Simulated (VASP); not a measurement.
# AgI (P6_3mc) in VASP: notebook, part 2 of 2

VASP 6.6.1. Earlier steps stand in the parts before.

## (4) Single point, PBEsol

This run uses another cell than the first one, of 33.56 Å³/atom.

The input, INCAR:

```
SYSTEM = AgI
PREC = Accurate
ENCUT = 500
EDIFF = 1E-6
ISMEAR = -1
SIGMA = 0.05
LREAL = .False.
LASPH = .True.
NELM = 120
ALGO = Normal
ISIF = 2
LWAVE = .False.
LCHARG = .False.
GGA = PS
NBANDS = 26
GGA_COMPAT = .False.
```

The input, KPOINTS:

```
regular mesh
0
Gamma
  7 7 4
  0 0 0
```

The input, POSCAR:

```
AgI
1.0
    4.5552302596      0.0000000000      0.0000000000
   -2.2776151298      3.9449451249      0.0000000000
    0.0000000000      0.0000000000      7.4697068461
I Ag
2 2
Direct
    0.3333333333      0.6666666667      0.5018280637
    0.6666666667      0.3333333333      0.0018280637
    0.3333333333      0.6666666667      0.1281719363
    0.6666666667      0.3333333333      0.6281719363
```

Potentials or basis: VASP PAW PBE potentials, release 64 (I, Ag).

Started as:

```
> cat potpaw_PBE.64/I/POTCAR potpaw_PBE.64/Ag/POTCAR > POTCAR
> mpirun -np 1 vasp_std > vasp.out
```

OUTCAR:

```text
SYSTEM = AgI
   PREC = Accurate
   ENCUT = 500
   EDIFF = 1E-6
   ISMEAR = -1
   LREAL = .False.
   LASPH = .True.
   NELM = 120
   ISIF = 2
   GGA = PS

 ion  position               nearest neighbor table
   1  0.333  0.667  0.502-   3 2.79   4 2.79   4 2.79   4 2.79
   2  0.667  0.333  0.002-   4 2.79   3 2.79   3 2.79   3 2.79
   3  0.333  0.667  0.128-   1 2.79   2 2.79   2 2.79   2 2.79
   4  0.667  0.333  0.628-   2 2.79   1 2.79   1 2.79   1 2.79

  LATTYP: Found a hexagonal cell.
 ALAT       =     4.5552302596
 C/A-ratio  =     1.6398088396
[... 893 lines left out ...]
  --------------------------------------------------------------------------------------
  -------------------------------------------------------------------------------------
  Total       -0.0424692     -0.0424692     -0.0501040      0.0000000      0.0000000      0.0000000
  in kB       -0.5069092     -0.5069092     -0.5980366      0.0000000      0.0000000      0.0000000
  external PRESSURE =      -0.5372850 kB  Pullay stress =       0.0000000 kB

 VOLUME and BASIS-vectors are now :
 -----------------------------------------------------------------------------
  energy-cutoff  :      500.00
  volume of cell :      134.23
      direct lattice vectors                 reciprocal lattice vectors
     4.555230260  0.000000000  0.000000000     0.219527871  0.126744475  0.000000000
    -2.277615130  3.944945125  0.000000000     0.000000000  0.253488951  0.000000000
     0.000000000  0.000000000  7.469706846     0.000000000  0.000000000  0.133874062

 POSITION                                       TOTAL-FORCE (eV/Angst)
 -----------------------------------------------------------------------------------
     -0.00000      2.62996      3.74851         0.000000      0.000000      0.008186
      2.27762      1.31498      0.01366         0.000000      0.000000      0.008186
     -0.00000      2.62996      0.95741        -0.000000      0.000000     -0.008186
      2.27762      1.31498      4.69226         0.000000     -0.000000     -0.008186
 -----------------------------------------------------------------------------------
    total drift:                                0.000000      0.000000      0.001983

  FREE ENERGIE OF THE ION-ELECTRON SYSTEM (eV)
  ---------------------------------------------------
  free  energy   TOTEN  =       -10.9092190838 eV

  energy  without entropy=      -10.9092189711  energy(sigma->0) =      -10.90921903
```

OSZICAR:

```text
N       E                     dE             d eps       ncg     rms          rms(c)
DAV:   1     0.200868285988E+03    0.20087E+03   -0.15412E+04  1248   0.116E+03
DAV:   2    -0.793618937144E+00   -0.20166E+03   -0.19416E+03  1400   0.235E+02
DAV:   3    -0.109818695909E+02   -0.10188E+02   -0.10122E+02  1524   0.520E+01
DAV:   4    -0.111671834662E+02   -0.18531E+00   -0.18521E+00  1574   0.687E+00
DAV:   5    -0.111683852931E+02   -0.12018E-02   -0.12018E-02  1494   0.653E-01    0.780E+00
DAV:   6    -0.109117585167E+02    0.25663E+00   -0.98565E-01  1278   0.105E+01    0.574E+00
DAV:   7    -0.109112052980E+02    0.55322E-03   -0.15171E-01  1310   0.175E+00    0.240E+00
DAV:   8    -0.109090233736E+02    0.21819E-02   -0.79611E-03  1316   0.801E-01    0.359E-01
DAV:   9    -0.109090994414E+02   -0.76068E-04   -0.19718E-03  1424   0.431E-01    0.603E-02
DAV:  10    -0.109091657444E+02   -0.66303E-04   -0.83778E-05  1342   0.775E-02    0.304E-02
DAV:  11    -0.109092186827E+02   -0.52938E-04   -0.75216E-05  1316   0.558E-02    0.216E-02
DAV:  12    -0.109092174071E+02    0.12756E-05   -0.11417E-05  1478   0.386E-02    0.717E-03
DAV:  13    -0.109092193767E+02   -0.19696E-05   -0.49315E-06  1300   0.990E-03    0.871E-03
DAV:  14    -0.109092190838E+02    0.29294E-06   -0.42558E-07   860   0.461E-03
   1 F= -.10909219E+02 E0= -.10909219E+02  d E =-.112683E-06
```

stdout:

```text
POSCAR found type information on POSCAR I Ag
 POSCAR found :  2 types and       4 ions
 scaLAPACK will be used
 -----------------------------------------------------------------------------
|                                                                             |
|                                                                             |
|     You enforced a specific xc type in the INCAR file but a different       |
|     I HOPE YOU KNOW WHAT YOU ARE DOING!                                     |
|                                                                             |
 -----------------------------------------------------------------------------

 LDA part: xc-table for (Slater+PW92), standard interpolation
 POSCAR, INCAR and KPOINTS ok, starting setup
 FFT: planning ... GRIDC
 FFT: planning ... GRID_SOFT
 FFT: planning ... GRID
 WAVECAR not read
 entering main loop
```

It took 2.6 min on 1 thread of AMD EPYC 7R43 (Zen 3), shared host; peak memory 0.24 GiB.

Results:

```yaml
Free_energy: -10.9092 eV
Pressure: -0.1 GPa
Largest_force: 0.008 eV/Å
Band_gap_on_the_k_mesh: 1.23 eV
```

Forces in eV/Å, atoms in the order of the input:
```
I    0.000  0.000  0.008
I    0.000  0.000  0.008
Ag   0.000  0.000 -0.008
Ag   0.000  0.000 -0.008
```

Caveat: the PAW data sets were made with another functional, which shifts forces and pressure a little; spin-orbit coupling is left out, which moves the levels of the heavy elements.

## (5) Relaxation of cell and atoms, PBEsol

This run uses another cell than the first one, of 34.30 Å³/atom.

The input, INCAR:

```
  PREC = Accurate
  ENCUT = 500
  EDIFF = 1E-7
  ISMEAR = -1
  SIGMA = 0.05
  LREAL = F
  LASPH = T
  NELM = 120
  ALGO = Normal
  ISIF = 3
  LWAVE = F
  LCHARG = F
  GGA = PS
  IBRION = 2
  NSW = 80
  EDIFFG = -0.02
  GGA_COMPAT = F
  NELMIN = 4
```

The input, KPOINTS:

```
Automatic mesh
0
Gamma
  7 7 4
```

The input, POSCAR:

```
AgI
1.0
    4.5900000000      0.0000000000      0.0000000000
   -2.2950000000      3.9750566034      0.0000000000
    0.0000000000      0.0000000000      7.5200000000
I Ag
2 2
Direct
    0.3333333333      0.6666666667      0.5000000000
    0.6666666667      0.3333333333      0.0000000000
    0.3333333333      0.6666666667      0.1300000000
    0.6666666667      0.3333333333      0.6300000000
```

Potentials or basis: VASP PAW PBE potentials, release 64 (I, Ag).

Started as:

```
> cat potpaw_PBE.64/I/POTCAR potpaw_PBE.64/Ag/POTCAR > POTCAR
> mpirun -np 1 vasp_std > vasp.out
```

OUTCAR:

```text
PREC = Accurate
   ENCUT = 500
   EDIFF = 1E-7
   ISMEAR = -1
   LREAL = F
   LASPH = T
   NELM = 120
   ISIF = 3
   GGA = PS
   IBRION = 2
   NSW = 80
   EDIFFG = -0.02
   NELMIN = 4

 ion  position               nearest neighbor table
   1  0.333  0.667  0.500-   3 2.78   4 2.82   4 2.82   4 2.82
   2  0.667  0.333  0.000-   4 2.78   3 2.82   3 2.82   3 2.82
   3  0.333  0.667  0.130-   1 2.78   2 2.82   2 2.82   2 2.82
   4  0.667  0.333  0.630-   2 2.78   1 2.82   1 2.82   1 2.82

  LATTYP: Found a hexagonal cell.
 ALAT       =     4.5900000000
 C/A-ratio  =     1.6383442266

  Lattice vectors:

 A1 = (   4.5900000000,   0.0000000000,   0.0000000000)
 A2 = (  -2.2950000000,   3.9750566034,   0.0000000000)
 A3 = (   0.0000000000,   0.0000000000,   7.5200000000)

Analysis of symmetry for initial positions (statically):
=====================================================================
 Subroutine PRICEL returns:
 Original cell was already a primitive cell.

 Routine SETGRP: Setting up the symmetry group for a
 hexagonal supercell.

 Subroutine GETGRP returns: Found 12 space group operations
 (whereof  6 operations were pure point group operations)
 out of a pool of 24 trial point group operations.

The static configuration has the point symmetry C_3v.
 The point group associated with its full space group is C_6v.

Analysis of symmetry for dynamics (positions and initial velocities):
=====================================================================
 Subroutine PRICEL returns:
 Original cell was already a primitive cell.

 Routine SETGRP: Setting up the symmetry group for a
 hexagonal supercell.

 Subroutine GETGRP returns: Found 12 space group operations
 (whereof  6 operations were pure point group operations)
 out of a pool of 24 trial point group operations.

The dynamic configuration has the point symmetry C_3v.
 The point group associated with its full space group is C_6v.

 Subroutine INISYM returns: Found 12 space group operations
 (whereof  6 operations are pure point group operations),
 and found     1 'primitive' translations

----------------------------------------------------------------------------------------

                                     Primitive cell

  volume of cell :     137.2062

  direct lattice vectors                    reciprocal lattice vectors
     4.590000000  0.000000000  0.000000000     0.217864924  0.125784372  0.000000000
    -2.295000000  3.975056603  0.000000000     0.000000000  0.251568745  0.000000000
     0.000000000  0.000000000  7.520000000     0.000000000  0.000000000  0.132978723

  length of vectors
     4.590000000  4.590000000  7.520000000     0.251568745  0.251568745  0.132978723

  position of ions in fractional coordinates (direct lattice)
     0.333333333  0.666666667  0.500000000
     0.666666667  0.333333333  0.000000000
     0.333333333  0.666666667  0.130000000
     0.666666667  0.333333333  0.630000000

  ion indices of the primitive-cell ions
   primitive index   ion index
                 1           1
                 2           2
                 3           3
                 4           4

----------------------------------------------------------------------------------------

 KPOINTS: Automatic mesh

Automatic generation of k-mesh.
 Grid dimensions read from file:
 generate k-points for:    7    7    4

 Generating k-lattice:

  Cartesian coordinates                     Fractional coordinates (reciprocal lattice)
     0.031123561  0.017969196  0.000000000     0.142857143  0.000000000  0.000000000
     0.000000000  0.035938392  0.000000000     0.000000000  0.142857143  0.000000000
     0.000000000  0.000000000  0.033244681     0.000000000  0.000000000  0.250000000

  Length of vectors
     0.035938392  0.035938392  0.033244681

  Shift w.r.t. Gamma in fractional coordinates (k-lattice)
     0.000000000  0.000000000  0.000000000

 Subroutine IBZKPT returns following result:
 ===========================================

 Found     24 irreducible k-points:

 Following reciprocal coordinates:
            Coordinates               Weight
  0.000000  0.000000  0.000000      1.000000
  0.142857  0.000000  0.000000      6.000000
  0.285714  0.000000  0.000000      6.000000
  0.428571  0.000000  0.000000      6.000000
  0.142857  0.142857  0.000000      6.000000
  0.285714  0.142857  0.000000     12.000000
[... 16 lines left out ...]
  0.428571  0.142857  0.500000      6.000000
  0.285714  0.285714  0.500000      6.000000
   k-points           NKPTS =     24   k-points in BZ     NKDIM =     24   number of bands    NBANDS=     22
   number of dos      NEDOS =    301   number of ions     NIONS =      4
   total plane-waves  NPLWV =  72576
   dimension x,y,z NGX =    36 NGY =   36 NGZ =   56
   dimension x,y,z NGXF=    72 NGYF=   72 NGZF=  112
   ions per type =               2   2
   NGX,Y,Z   is equivalent  to a cutoff of  13.04, 13.04, 12.38 a.u.
   NGXF,Y,Z  is equivalent  to a cutoff of  26.08, 26.08, 24.76 a.u.
 SYSTEM =  unknown system
   PREC   = accura    normal or accurate (medium, high low for compatibility)
   ISTART =      0    job   : 0-new  1-cont  2-samecut
   ICHARG =      2    charge: 1-file 2-atom 10-const
   ISPIN  =      1    spin polarized calculation?
   LNONCOLLINEAR =      F non collinear calculations
   LSORBIT =      F    spin-orbit coupling
   LASPH  =      T    aspherical Exc in radial PAW
   ENCUT  =  500.0 eV  36.75 Ry    6.06 a.u.   8.37  8.37 13.71*2*pi/ulx,y,z
   NELM   =    120;   NELMIN=  4; NELMDL= -5     # of ELM steps
   EDIFF  = 0.1E-06   stopping-criterion for ELM
   LREAL  =      F    real-space projection
   EDIFFG = -.2E-01   stopping-criterion for IOM
   NSW    =     80    number of steps for IOM
   IBRION =      2    ionic relax: 0-MD 1-quasi-New 2-CG
   NFREE  =      1    steps in history (QN), initial steepest desc. (CG)
   ISIF   =      3    stress and relaxation
   ISYM   =      2    0-nonsym 1-usesym 2-fastsym
   POTIM  = 0.5000    time-step for ionic-motion
   TEBEG  =    0.0;   TEEND  =   0.0 temperature during run
   PSTRESS=    0.0 pullay stress
   NELECT =      36.0000    total number of electrons
   NUPDOWN=      -1.0000    fix difference up-down
   EMIN   =  10.00;   EMAX   =-10.00  energy-range for DOS
   EFERMI =   0.00;   METHOD = LEGACY
   ISMEAR =    -1;   SIGMA  =   0.05  broadening in eV -4-tet -1-fermi 0-gaus
   EFERMI_NEDOS =   21; number of points for ismear=-14 and -15
   IALGO  =     38    algorithm
   IMIX   =      4    mixing-type and parameters
     AMIX     =   0.40;   BMIX     =  1.00
     AMIX_MAG =   1.60;   BMIX_MAG =  1.00
  volume/ion in A,a.u.               =      34.30       231.48
  Fermi-wavevector in a.u.,A,eV,Ry     =   1.048056  1.980538 14.944923  1.098421
  Thomas-Fermi vector in A             =   2.182962
   LORBIT       =      0    0 simple, 1 ext, 2 COOP (PROOUT), +10 PAW based schemes
   GGA     = PS    functional components
   LHFCALC =     F    Hartree Fock is set to
   AEXX    =    0.0000 exact exchange contribution
   IVDW    =     0    specifies the selected vdW correction
   LEPSILON=     F    determine dielectric tensor
   LRPA    =     F    only Hartree local field effects (RPA)
 conjugate gradient relaxation of ions
 non-spin polarized calculation
  energy-cutoff  :      500.00
  volume of cell :      137.21
 maximum number of plane-waves:      3525
 NGX is ok and might be reduce to    36
   NGX = 17   NGY = 17   NGZ = 27

--------------------------------------- Ionic step        1  -------------------------------------------

 number of electron      36.0000011 magnetization

 Free energy of the ion-electron system (eV)
  ---------------------------------------------------
  ext. energy  EPLUGINS =         0.00000000
  ---------------------------------------------------
  free energy    TOTEN  =       -10.89942899 eV

  energy without entropy =      -10.89942887  energy(sigma->0) =      -10.89942893

------------------------ aborting loop because EDIFF is reached ----------------------------------------

  FORCE on cell =-STRESS in cart. coord.  units (eV):
  Direction    XX          YY          ZZ          XY          YZ          ZX
  --------------------------------------------------------------------------------------
  -------------------------------------------------------------------------------------
  Total       -0.7712100     -0.7712100     -0.3773612      0.0000000      0.0000000      0.0000000
  in kB       -9.0055328     -9.0055328     -4.4065025      0.0000000      0.0000000      0.0000000
  external PRESSURE =      -7.4725227 kB  Pullay stress =       0.0000000 kB
[... 175 lines left out ...]
  energy  without entropy=      -10.9090858472  energy(sigma->0) =      -10.90908591

--------------------------------------- Ionic step        6  -------------------------------------------

 number of electron      36.0000007 magnetization

 Free energy of the ion-electron system (eV)
  ---------------------------------------------------
  ext. energy  EPLUGINS =         0.00000000
  ---------------------------------------------------
  free energy    TOTEN  =       -10.90911893 eV

  energy without entropy =      -10.90911881  energy(sigma->0) =      -10.90911887

 E-fermi :   3.8945     XC(G=0):  -8.7321

 val. band max:        3.2524064149   @ k =   0.0000   0.0000   0.0000
 cond. band min:       4.4789935034   @ k =   0.0000   0.0000   0.0000
 fundamental gap:      1.2265870885
 Fermi energy:         3.8945482447

 k-point     1 :       0.0000    0.0000    0.0000
  band No.  band energies     occupation
      1      -9.7217      2.00000
      2      -9.4127      2.00000
      3      -1.1274      2.00000
      4      -1.1064      2.00000
      5      -1.0881      2.00000
      6      -1.0881      2.00000
[... 620 lines left out ...]
  FREE ENERGIE OF THE ION-ELECTRON SYSTEM (eV)
  ---------------------------------------------------
  free  energy   TOTEN  =       -10.9091189301 eV

  energy  without entropy=      -10.9091188124  energy(sigma->0) =      -10.90911887

 reached required accuracy - stopping structural energy minimisation
```

OSZICAR:

```text
N       E                     dE             d eps       ncg     rms          rms(c)
DAV:   1     0.204620583924E+03    0.20462E+03   -0.15368E+04  1056   0.136E+03
DAV:   2     0.177738505818E+00   -0.20444E+03   -0.19878E+03  1222   0.259E+02
DAV:   3    -0.109276230095E+02   -0.11105E+02   -0.11056E+02  1272   0.600E+01
DAV:   4    -0.111462345907E+02   -0.21861E+00   -0.21856E+00  1368   0.893E+00
[... 63 lines left out ...]
DAV:   2    -0.109091570513E+02    0.13179E-03   -0.87560E-04  1182   0.276E-01    0.375E-02
DAV:   3    -0.109091294806E+02    0.27571E-04   -0.53480E-05  1242   0.499E-02    0.222E-02
DAV:   4    -0.109091195106E+02    0.99700E-05   -0.16397E-05  1200   0.302E-02    0.615E-03
DAV:   5    -0.109091190097E+02    0.50095E-06   -0.21726E-06  1224   0.125E-02    0.590E-03
DAV:   6    -0.109091189301E+02    0.79605E-07   -0.16668E-07   618   0.330E-03
   6 F= -.10909119E+02 E0= -.10909119E+02  d E =-.287430E-03
```

Run time: 8.2 min. Hardware: 1 thread of AMD EPYC 7R43 (Zen 3), shared host; peak memory 0.25 GiB.

What came out:

| Quantity | Value |
| --- | --- |
| Free energy | -10.9091 eV |
| Relaxed volume | 33.51 Å³/atom |
| Relaxed cell | a = 4.544 Å, b = 4.544 Å, c = 7.498 Å, α = 90.00°, β = 90.00°, γ = 120.00° |
| Space group after relaxing (to 0.1 Å) | P6_3mc (No. 186) |
| Energy gained by relaxing | 2.4 meV/atom |
| Ionic steps | 6 |
| Pressure after relaxing | 0.0 GPa |
| Largest force after relaxing | 0.010 eV/Å |
| Band gap on the k mesh | 1.23 eV |

Forces on the atoms (eV/Å):
```
I    0.000  0.000  0.010
I    0.000  0.000  0.010
Ag   0.000  0.000 -0.010
Ag   0.000  0.000 -0.010
```

Stress tensor (GPa, compression positive):
```
 0.02  0.00  0.00
 0.00  0.02  0.00
 0.00  0.00 -0.09
```

Step by step:
```
step  energy change (eV)  largest force (eV/Å)  pressure (GPa)  volume (Å³)
   1              0.0000                0.0787           -0.75       137.21
   2             -0.0094                0.0393           -0.02       134.05
   3             -0.0094                0.0358            0.06       133.81
   4             -0.0094                0.0368            0.04       133.88
   5             -0.0097                0.0200            0.00       133.99
   6             -0.0097                0.0098           -0.02       134.06
```

Final structure:
```
I Ag
1.0
     4.54379    0.00000    0.00000
    -2.27190    3.93504    0.00000
     0.00000    0.00000    7.49772
I Ag
2 2
Direct
  0.33333 0.66667 0.50094
  0.66667 0.33333 0.00094
  0.33333 0.66667 0.12906
  0.66667 0.33333 0.62906
```

Caveat: the PAW data sets were made with another functional, which shifts forces and pressure a little; spin-orbit coupling is left out, which moves the levels of the heavy elements.

## (6) Overview

| task | cell | gap on the mesh (eV) | pressure (GPa) | largest force (eV/Å) |
| --- | --- | --- | --- | --- |
| single point | a = 4.000, b = 4.000, c = 7.851 Å, angles 90.0, 90.0, 120.0°, 4 atoms, atomic positions A | 0.87 | 9.9 | - |
| single point | a = 4.379, b = 4.379, c = 7.249 Å, angles 90.0, 90.0, 120.0°, 4 atoms, atomic positions B | 1.23 | 4.9 | - |
| single point | a = 4.555, b = 4.555, c = 7.470 Å, angles 90.0, 90.0, 120.0°, 4 atoms, atomic positions C | 1.23 | -0.1 | 0.01 |
| relaxation of cell and atoms | relaxed from a = 4.590, b = 4.590, c = 7.520 Å, angles 90.0, 90.0, 120.0°, 4 atoms, atomic positions B | 1.23 | 0.0 | 0.01 |

Alike in all rows: level PBEsol; potentials or basis VASP PAW PBE potentials, release 64 (I, Ag); no spin polarisation; k mesh 7 × 7 × 4; cutoff (eV) 500; smearing fermi-dirac 0.05 eV.

Caveats: the PAW data sets were made with another functional, which shifts forces and pressure a little; spin-orbit coupling is left out, which moves the levels of the heavy elements; the cell stands under pressure (at least some runs).

Absolute energies hang on the potentials; compare differences alone.
